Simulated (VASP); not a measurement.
A run of VASP 6.6.1 is set up as follows.

File INCAR:

```
SYSTEM = Li
  AGGAC = 1.0
  AGGAX = 1.0
  ALDAC = 0.0
  ALDAX = 1.0
  ALGO = Normal
  EDIFF = 1E-7
  ENCUT = 520
  GGA = B5
  ISIF = 2
  ISMEAR = 1
  IVDW = 12
  LASPH = .TRUE.
  LCHARG = .FALSE.
  LREAL = .FALSE.
  LWAVE = .FALSE.
  NBANDS = 8
  NELM = 100
  PREC = Accurate
  SIGMA = 0.025
  VDW_A1 = 0.4298
  VDW_A2 = 4.2359
  VDW_S6 = 1.0
  VDW_S8 = 2.6996
```

The input KPOINTS:

```
k-points
0
G
  11 11 11
  0 0 0
```

File POSCAR:

```
Li
1.0
   -1.7546500000      1.7546500000      1.7546500000
    1.7546500000     -1.7546500000      1.7546500000
    1.7546500000      1.7546500000     -1.7546500000
Li
1
Direct
    0.0000000000      0.0000000000      0.0000000000
```

Potentials or basis: VASP PAW PBE potentials, release 64 (Li_sv).

Launch:

```console
$ cat potpaw_PBE.64/Li_sv/POTCAR > POTCAR
$ mpirun -np 1 vasp_std > vasp.out
```

(1) Estimate the dispersion energy per atom.

(2) Predict the band gap on the k mesh.

Results:

(1) -0.358 eV.

(2) zero (an odd number of electrons rules out a gap without spin polarisation).

Caveat: three body term missing.

Time and hardware: the BLYP+D3(BJ) single point behind this took 8.8 s (wall time) on one MPI rank of Intel Xeon Platinum 8259CL (Skylake/Cascade Lake). The host was shared with other jobs.
